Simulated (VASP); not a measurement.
# HfC in VASP: a series of runs

HfC is run at these levels: PBE; tasks: single point.

Everything below comes from runs of VASP 6.6.1. Logs are shortened: lines on timing, memory, paths and dates and some standing lists are left out, and cuts for length are marked.

## 1. The cell of the first run

The cell holds a slab with vacuum, 8 atoms: a = 3.289 Å, b = 3.289 Å, c = 24.399 Å, α = 90.00°, β = 90.00°, γ = 120.00°.

## 2. Single point, PBE

INCAR reads:

```
PREC     = Accurate       # precision mode
ENCUT    = 640            # plane-wave cutoff, eV
EDIFF    = 1E-6           # SCF threshold, eV
ISMEAR   = 0              # smearing method
SIGMA    = 0.1            # smearing width, eV
LREAL    = F              # projectors in reciprocal space
LASPH    = T              # aspherical terms in the spheres
NELM     = 300            # most SCF steps
ALGO     = Normal         # electronic algorithm
ISIF     = 2              # what is computed and relaxed
LWAVE    = F              # write WAVECAR
LCHARG   = F              # write CHGCAR
LDIPOL   = T            
IDIPOL   = 3            
DIPOL    = 0.5 0.5 0.500
GGA      = PE             # functional
NBANDS   = 38             # bands
GGA_COMPAT= F            
NELMDL   = -8           
AMIX     = 0.1          
BMIX     = 1E-4         
AMIX_MAG = 0.4          
BMIX_MAG = 1E-4         
KPAR     = 4
```

KPOINTS reads:

```
regular mesh
0
Gamma
  12 12 1
```

POSCAR reads:

```
HfC
1.0
    3.2891025716      0.0000000000      0.0000000000
   -1.6445512858      2.8484463827      0.0000000000
    0.0000000000      0.0000000000     24.3993935142
Hf C
4 4
Direct
    0.3333333333      0.6666666667      0.3132490143
    0.0000000000      0.0000000000      0.4198762162
    0.6666666667      0.3333333333      0.5276774270
    0.3333333333      0.6666666667      0.6381430261
    0.6666666667      0.3333333333      0.3602900007
    0.3333333333      0.6666666667      0.4731690101
    0.0000000000      0.0000000000      0.5828625420
    0.6666666667      0.3333333333      0.6847327636
```

Potentials or basis: VASP PAW PBE potentials, release 64 (Hf_pv, C).

Run with:

```bash
> cat potpaw_PBE.64/Hf_pv/POTCAR potpaw_PBE.64/C/POTCAR > POTCAR
> mpirun -np 4 vasp_std > vasp.out
```

OUTCAR:

```text
PREC = Accurate
   ENCUT = 640
   EDIFF = 1E-6
   ISMEAR = 0
   LREAL = F
   LASPH = T
   NELM = 300
   ISIF = 2
   GGA = PE
   NELMDL = -8
   AMIX = 0.1
   AMIX_MAG = 0.4

 ion  position               nearest neighbor table
   1  0.333  0.667  0.313-   5 2.22   5 2.22   5 2.22   2 3.22   2 3.22   2 3.22
   2  0.000  0.000  0.420-   6 2.30   6 2.30   6 2.30   5 2.39   5 2.39   5 2.39   1 3.22   1 3.22
                             1 3.22   3 3.24   3 3.24   3 3.24
   3  0.667  0.333  0.528-   6 2.32   6 2.32   6 2.32   7 2.33   7 2.33   7 2.33   2 3.24   2 3.24
                             2 3.24   4 3.30   4 3.30   4 3.30
   4  0.333  0.667  0.638-   8 2.21   8 2.21   8 2.21   7 2.33   7 2.33   7 2.33   3 3.30   3 3.30
                             3 3.30
   5  0.667  0.333  0.360-   1 2.22   1 2.22   1 2.22   2 2.39   2 2.39   2 2.39
   6  0.333  0.667  0.473-   2 2.30   2 2.30   2 2.30   3 2.32   3 2.32   3 2.32
   7  0.000  0.000  0.583-   3 2.33   3 2.33   3 2.33   4 2.33   4 2.33   4 2.33
   8  0.667  0.333  0.685-   4 2.21   4 2.21   4 2.21

  LATTYP: Found a hexagonal cell.
 ALAT       =     3.2891025716
 C/A-ratio  =     7.4182525425

  Lattice vectors:

 A1 = (   3.2891025716,   0.0000000000,   0.0000000000)
 A2 = (  -1.6445512858,   2.8484463827,   0.0000000000)
 A3 = (   0.0000000000,   0.0000000000,  24.3993935142)

Analysis of symmetry for initial positions (statically):
=====================================================================
 Subroutine PRICEL returns:
 Original cell was already a primitive cell.

 Routine SETGRP: Setting up the symmetry group for a
 hexagonal supercell.

 Subroutine GETGRP returns: Found  6 space group operations
 (whereof  6 operations were pure point group operations)
 out of a pool of 24 trial point group operations.

The static configuration has the point symmetry C_3v.

Analysis of symmetry for dynamics (positions and initial velocities):
=====================================================================
 Subroutine PRICEL returns:
 Original cell was already a primitive cell.

 Routine SETGRP: Setting up the symmetry group for a
 hexagonal supercell.

 Subroutine GETGRP returns: Found  6 space group operations
 (whereof  6 operations were pure point group operations)
 out of a pool of 24 trial point group operations.

The dynamic configuration has the point symmetry C_3v.

 Subroutine INISYM returns: Found  6 space group operations
 (whereof  6 operations are pure point group operations),
 and found     1 'primitive' translations

----------------------------------------------------------------------------------------

                                     Primitive cell

  volume of cell :     228.5938

  direct lattice vectors                    reciprocal lattice vectors
     3.289102572  0.000000000  0.000000000     0.304034301  0.175534285  0.000000000
    -1.644551286  2.848446383  0.000000000     0.000000000  0.351068571  0.000000000
     0.000000000  0.000000000 24.399393514     0.000000000  0.000000000  0.040984625

  length of vectors
     3.289102572  3.289102572 24.399393514     0.351068571  0.351068571  0.040984625

  position of ions in fractional coordinates (direct lattice)
     0.333333333  0.666666667  0.313249014
     0.000000000  0.000000000  0.419876216
     0.666666667  0.333333333  0.527677427
     0.333333333  0.666666667  0.638143026
     0.666666667  0.333333333  0.360290001
     0.333333333  0.666666667  0.473169010
     0.000000000  0.000000000  0.582862542
     0.666666667  0.333333333  0.684732764

  ion indices of the primitive-cell ions
   primitive index   ion index
                 1           1
                 2           2
                 3           3
                 4           4
                 5           5
                 6           6
                 7           7
                 8           8

----------------------------------------------------------------------------------------

 KPOINTS: regular mesh

Automatic generation of k-mesh.
 Grid dimensions read from file:
 generate k-points for:   12   12    1

 Generating k-lattice:

  Cartesian coordinates                     Fractional coordinates (reciprocal lattice)
     0.025336192  0.014627857  0.000000000     0.083333333  0.000000000  0.000000000
     0.000000000  0.029255714  0.000000000     0.000000000  0.083333333  0.000000000
     0.000000000  0.000000000  0.040984625     0.000000000  0.000000000  1.000000000

  Length of vectors
     0.029255714  0.029255714  0.040984625

  Shift w.r.t. Gamma in fractional coordinates (k-lattice)
     0.000000000  0.000000000  0.000000000

 Subroutine IBZKPT returns following result:
 ===========================================

 Found     19 irreducible k-points:

 Following reciprocal coordinates:
            Coordinates               Weight
  0.000000  0.000000  0.000000      1.000000
  0.083333 -0.000000  0.000000      6.000000
  0.166667  0.000000  0.000000      6.000000
  0.250000 -0.000000  0.000000      6.000000
  0.333333 -0.000000  0.000000      6.000000
  0.416667 -0.000000  0.000000      6.000000
[... 11 lines left out ...]
  0.333333  0.250000  0.000000     12.000000
  0.333333  0.333333  0.000000      2.000000
   k-points           NKPTS =     19   k-points in BZ     NKDIM =     19   number of bands    NBANDS=     38
   number of dos      NEDOS =    301   number of ions     NIONS =      8
   total plane-waves  NPLWV = 164640
   dimension x,y,z NGX =    28 NGY =   28 NGZ =  210
   dimension x,y,z NGXF=    56 NGYF=   56 NGZF=  420
   ions per type =               4   4
   NGX,Y,Z   is equivalent  to a cutoff of  14.15, 14.15, 14.31 a.u.
   NGXF,Y,Z  is equivalent  to a cutoff of  28.30, 28.30, 28.62 a.u.
 SYSTEM =  unknown system
   PREC   = accura    normal or accurate (medium, high low for compatibility)
   ISTART =      0    job   : 0-new  1-cont  2-samecut
   ICHARG =      2    charge: 1-file 2-atom 10-const
   ISPIN  =      1    spin polarized calculation?
   LNONCOLLINEAR =      F non collinear calculations
   LSORBIT =      F    spin-orbit coupling
   LASPH  =      T    aspherical Exc in radial PAW
   ENCUT  =  640.0 eV  47.04 Ry    6.86 a.u.   6.78  6.78 50.33*2*pi/ulx,y,z
   NELM   =    300;   NELMIN=  2; NELMDL= -8     # of ELM steps
   EDIFF  = 0.1E-05   stopping-criterion for ELM
   LREAL  =      F    real-space projection
[... 7 lines left out ...]
   TEBEG  =    0.0;   TEEND  =   0.0 temperature during run
   PSTRESS=    0.0 pullay stress
   NELECT =      56.0000    total number of electrons
   NUPDOWN=      -1.0000    fix difference up-down
   EMIN   =  10.00;   EMAX   =-10.00  energy-range for DOS
   EFERMI =   0.00;   METHOD = LEGACY
   ISMEAR =     0;   SIGMA  =   0.10  broadening in eV -4-tet -1-fermi 0-gaus
   EFERMI_NEDOS =   21; number of points for ismear=-14 and -15
   IALGO  =     38    algorithm
   IMIX   =      4    mixing-type and parameters
     AMIX     =   0.10;   BMIX     =  0.00
     AMIX_MAG =   0.40;   BMIX_MAG =  0.00
  volume/ion in A,a.u.               =      28.57       192.83
  Fermi-wavevector in a.u.,A,eV,Ry     =   1.024352  1.935745 14.276561  1.049298
  Thomas-Fermi vector in A             =   2.158135
   LORBIT       =      0    0 simple, 1 ext, 2 COOP (PROOUT), +10 PAW based schemes
   GGA     = PE    functional components
   LHFCALC =     F    Hartree Fock is set to
   AEXX    =    0.0000 exact exchange contribution
   IVDW    =     0    specifies the selected vdW correction
   LEPSILON=     F    determine dielectric tensor
   LRPA    =     F    only Hartree local field effects (RPA)
 non-spin polarized calculation
 Gauss-broadening in eV      SIGMA  =   0.10
  energy-cutoff  :      640.00
  volume of cell :      228.59
 maximum number of plane-waves:      8438
 NGX is ok and might be reduce to    28

 dipolmoment           0.000000      0.000000     -0.010227 electrons x Angstroem

 number of electron      56.0000000 magnetization

 dipolmoment           0.000000      0.000000      0.113169 electrons x Angstroem

 Free energy of the ion-electron system (eV)
  ---------------------------------------------------
  ext. energy  EPLUGINS =         0.00000000
  ---------------------------------------------------
  free energy    TOTEN  =       -78.03266659 eV

  energy without entropy =      -77.99769655  energy(sigma->0) =      -78.01518157

 E-fermi :  -0.4439     XC(G=0):  -6.2527

 val. band max:       -0.4536810471   @ k =   0.2500  -0.0000   0.0000
 cond. band min:      -0.4305256083   @ k =   0.0000   0.0000   0.0000
 fundamental gap:      0.0231554387
 Fermi energy:        -0.4439443722

 k-point     1 :       0.0000    0.0000    0.0000
  band No.  band energies     occupation
      1     -31.3722      2.00000
      2     -30.8664      2.00000
      3     -30.8664      2.00000
      4     -30.7276      2.00000
      5     -30.3740      2.00000
      6     -30.3036      2.00000
[... 30 lines left out ...]
     37       3.3290      0.00000
     38       3.3290      0.00000

 k-point     2 :       0.0833   -0.0000    0.0000
  band No.  band energies     occupation
      1     -31.3652      2.00000
      2     -30.9026      2.00000
      3     -30.8743      2.00000
      4     -30.7173      2.00000
      5     -30.3831      2.00000
      6     -30.3283      2.00000
[... 30 lines left out ...]
     37       3.2860      0.00000
     38       3.4937      0.00000
[... 654 lines left out ...]
     37       4.3550      0.00000
     38       4.8226      0.00000

 k-point    19 :       0.3333    0.3333    0.0000
  band No.  band energies     occupation
      1     -31.2530      2.00000
      2     -31.2340      2.00000
      3     -31.1996      2.00000
      4     -30.6773      2.00000
      5     -30.6691      2.00000
      6     -30.6186      2.00000
[... 30 lines left out ...]
     37       4.4105      0.00000
     38       4.5858      0.00000

------------------------ aborting loop because EDIFF is reached ----------------------------------------

 vacuum level on the upper side and lower side of the slab       (xc-potential included)         1.032        -1.170

  FORCE on cell =-STRESS in cart. coord.  units (eV):
  Direction    XX          YY          ZZ          XY          YZ          ZX
  --------------------------------------------------------------------------------------
  -------------------------------------------------------------------------------------
  Total        0.5159575      0.5159575     -0.3946567      0.0000000      0.0000000     -0.0000000
  in kB        3.6162630      3.6162630     -2.7660853      0.0000000      0.0000000     -0.0000000
  external PRESSURE =       1.4888136 kB  Pullay stress =       0.0000000 kB

 VOLUME and BASIS-vectors are now :
 -----------------------------------------------------------------------------
  energy-cutoff  :      640.00
  volume of cell :      228.59
      direct lattice vectors                 reciprocal lattice vectors
     3.289102572  0.000000000  0.000000000     0.304034301  0.175534285  0.000000000
    -1.644551286  2.848446383  0.000000000     0.000000000  0.351068571  0.000000000
     0.000000000  0.000000000 24.399393514     0.000000000  0.000000000  0.040984625

 POSITION                                       TOTAL-FORCE (eV/Angst)
 -----------------------------------------------------------------------------------
     -0.00000      1.89896      7.64309         0.000000      0.000000      0.065446
      0.00000      0.00000     10.24473        -0.000000      0.000000     -0.002824
      1.64455      0.94948     12.87501         0.000000     -0.000000      0.001515
     -0.00000      1.89896     15.57030         0.000000      0.000000     -0.045567
      1.64455      0.94948      8.79086        -0.000000      0.000000     -0.013442
     -0.00000      1.89896     11.54504         0.000000     -0.000000     -0.010691
      0.00000      0.00000     14.22149        -0.000000      0.000000     -0.026879
      1.64455      0.94948     16.70706        -0.000000      0.000000      0.032442
 -----------------------------------------------------------------------------------
    total drift:                                0.000000     -0.000000     -0.003604

  FREE ENERGIE OF THE ION-ELECTRON SYSTEM (eV)
  ---------------------------------------------------
  free  energy   TOTEN  =       -78.0326665876 eV

  energy  without entropy=      -77.9976965496  energy(sigma->0) =      -78.01518157

 vacuum level on the upper side and lower side of the slab         6.325         4.097
```

Wall time 7.6 min (4 MPI ranks of Intel Xeon 6975P-C (Granite Rapids), shared host); peak memory 0.51 GiB.

What came out:

```
Free energy            : -78.0327 eV
Largest force          : 0.065 eV/Å
Band gap on the k mesh : zero (bands 28 and 29 overlap by 0.58 eV)
```

Forces in eV/Å, atoms in the order of the input:
```
Hf   0.000  0.000  0.065
Hf   0.000  0.000 -0.003
Hf   0.000  0.000  0.002
Hf   0.000  0.000 -0.046
C    0.000  0.000 -0.013
C    0.000  0.000 -0.011
C    0.000  0.000 -0.027
C    0.000  0.000  0.032
```

Caveat: spin-orbit coupling is left out, which moves the levels of the heavy elements.

## 3. Single point, PBE, non-collinear spin, zero start, spin-orbit coupling

INCAR reads:

```
SYSTEM = HfC
PREC = Accurate ; ENCUT = 520
EDIFF = 1E-7 ; ISMEAR = 0
SIGMA = 0.1 ; LREAL = .False.
LASPH = .True. ; NELM = 150
ALGO = Normal ; ISIF = 2
LWAVE = .False. ; LCHARG = .False.
MAGMOM = 0 0 0 0 0 0 0 0 0 0 0 0 0 0 0 0 0 0 0 0 0 0 0 0 ; LORBIT = 11
LSORBIT = .True. ; GGA_COMPAT = .False.
LORBMOM = .True. ; LMAXMIX = 4
LDIPOL = .True. ; IDIPOL = 3
DIPOL = 0.5 0.5 0.500 ; GGA = PE
NBANDS = 74 ; KPAR = 4
```

KPOINTS reads:

```
Automatic mesh
0
Gamma
  12 12 1
  0 0 0
```

POSCAR is that of step 2.

Potentials or basis: VASP PAW PBE potentials, release 64 (Hf_pv, C).

Run with:

```bash
> cat potpaw_PBE.64/Hf_pv/POTCAR potpaw_PBE.64/C/POTCAR > POTCAR
> mpirun -np 4 vasp_ncl > vasp.out
```

Wall time 22 min (4 MPI ranks of Oxide Virtual Turin-like, shared host); peak memory 1.4 GiB.

The run converged. Its results:

* Free energy: -80.6921 eV
* Largest force: 0.084 eV/Å
* Net moment: 0.00 μB per cell
* Valence electrons inside the program's atomic spheres: Hf 8.51, 8.64, 8.66, 8.76; C 2.40, 2.37, 2.25 (each value once)

Forces on the atoms (eV/Å):
```
Hf   0.000  0.000  0.084
Hf   0.000  0.000  0.014
Hf   0.000  0.000  0.018
Hf   0.000  0.000  0.004
C    0.000  0.000 -0.037
C    0.000  0.000 -0.027
C    0.000  0.000 -0.051
C    0.000  0.000 -0.006
```

Moments on the atoms (μB; x, y, z):
```
Hf  0.00 0.00 0.00
Hf  0.00 0.00 0.00
Hf  0.00 0.00 0.00
Hf  0.00 0.00 0.00
C   0.00 0.00 0.00
C   0.00 0.00 0.00
C   0.00 0.00 0.00
C   0.00 0.00 0.00
```

The gap in the log of VASP goes by the Fermi energy; the results here count the filled bands.